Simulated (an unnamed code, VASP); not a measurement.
# Cd3CuO: VASP beside the unnamed code

INCAR

```
SYSTEM = Cd3CuO
PREC     = Accurate       ! precision mode
ENCUT    = 600            ! plane-wave cutoff, eV
EDIFF    = 1E-6           ! SCF threshold, eV
ISMEAR   = 0              ! smearing method
SIGMA    = 0.2            ! smearing width, eV
LREAL    = .FALSE.        ! projectors in reciprocal space
LASPH    = .TRUE.         ! aspherical terms in the spheres
NELM     = 150            ! most SCF steps
ALGO     = Normal         ! electronic algorithm
ISIF     = 3              ! what is computed and relaxed
LWAVE    = .FALSE.        ! write WAVECAR
LCHARG   = .FALSE.        ! write CHGCAR
ISPIN    = 2              ! spin polarisation
MAGMOM   = 0 0 0 1 0      ! initial moments
LORBIT   = 11             ! projections on sites
LMAXMIX  = 4              ! l up to which the mixer works
GGA      = PE             ! functional
IBRION   = 2              ! ionic algorithm
NSW      = 36             ! ionic steps
EDIFFG   = -0.08          ! ionic threshold
```

File KPOINTS:

```
Automatic mesh
0
G
  5 5 2
  0 0 0
```

Contents of POSCAR:

```
Cd3CuO
1.0
    3.3200000000      0.0000000000      0.0000000000
    0.0000000000      3.3200000000      0.0000000000
    0.0000000000      0.0000000000      8.1000000000
Cd Cu O
3 1 1
Direct
    0.5000000000      0.5000000000      0.7150000000
    0.5000000000      0.5000000000      0.2850000000
    0.0000000000      0.0000000000      0.0000000000
    0.0000000000      0.0000000000      0.5000000000
    0.5000000000      0.5000000000      0.0000000000
```

Input for the unnamed code:

```yaml
crystal:
  lattice:
    - [3.32, 0.0, 0.0]
    - [0.0, 3.32, 0.0]
    - [0.0, 0.0, 8.1]
  atoms:
    - { symbol: Cd, position: [0.5, 0.5, 0.715] }
    - { symbol: Cd, position: [0.5, 0.5, 0.285] }
    - { symbol: Cd, position: [0.0, 0.0, 0.0] }
    - { symbol: Cu, position: [0.0, 0.0, 0.5], spin: 1.0 }
    - { symbol: O, position: [0.5, 0.5, 0.0] }
basis:
  ecutwfc: 420
kpoints:
  mp_grid: { grid: [5, 5, 2] }
hamiltonian:
  xc: pbe
scf:
  occupations: { method: gaussian, width: 0.2 }
  lower_state_search: "off"
output:
  forces: true
  stress: true
  eigenvalues: true
  populations: true
magnetization:
  spin_polarized: true
relax:
  adjacent_minimum: "off"
  f_tol: 0.08
  max_steps: 16
  cell: { stress_tol: 0.8 }
```

Alike in both runs: task relaxation of cell and atoms; functional PBE; k mesh 5 × 5 × 2; occupations gaussian, width 0.2 eV; collinear spin.

|  | VASP | unnamed code |
| --- | --- | --- |
| version | VASP 6.6.1 | unnamed code |
| potentials or method | VASP PAW PBE potentials, release 64 (Cd, Cu, O) | scalar-relativistic, plane waves, PAW |
| plane-wave cutoff (eV) | 600 | 420 |
| valence electrons in the cell | 53 | 85 |

The unnamed code gave:

| Property | Result |
| --- | --- |
| gap on the k mesh at the Fermi level, each at its own relaxed structure (eV) | none |
| net moment per atom (μB) | 0.00 |
| relaxed volume (Å³/atom) | 17.39 |
| relaxed length of the cell vector where the two differ most in proportion (Å) | 8.072 |

Problem. Estimate VASP's values.

Solution. gap on the k mesh at the Fermi level, each at its own relaxed structure (eV): none; net moment per atom (μB): 0.00; relaxed volume (Å³/atom): 17.54; relaxed length of the cell vector where the two differ most in proportion (Å): 8.122.

A gap of «none» marks a metal or a gap that the smearing closes. VASP's potentials hold 53 valence electrons a cell and the unnamed code's 85, so a difference there can come from the potentials and not from the codes. The unnamed code's warnings: seeded moment not kept.

The k mesh is coarse, so the values compare programs but aren't converged.

Run times:

- unnamed code: 13 s of wall time on 1 thread of an AMD EPYC 9R45 (Zen 5), started by `dft run input.yaml --threads 1 --pin off --max-ram 2560MiB --backend cpu --events-out ev --progress --plain --runs-dir out`.

Each run was timed once on a shared host, so it is rough. The unnamed code's time covers its whole relaxation, of 5 steps. The unnamed code was a development build. These times show the scale of the cost.
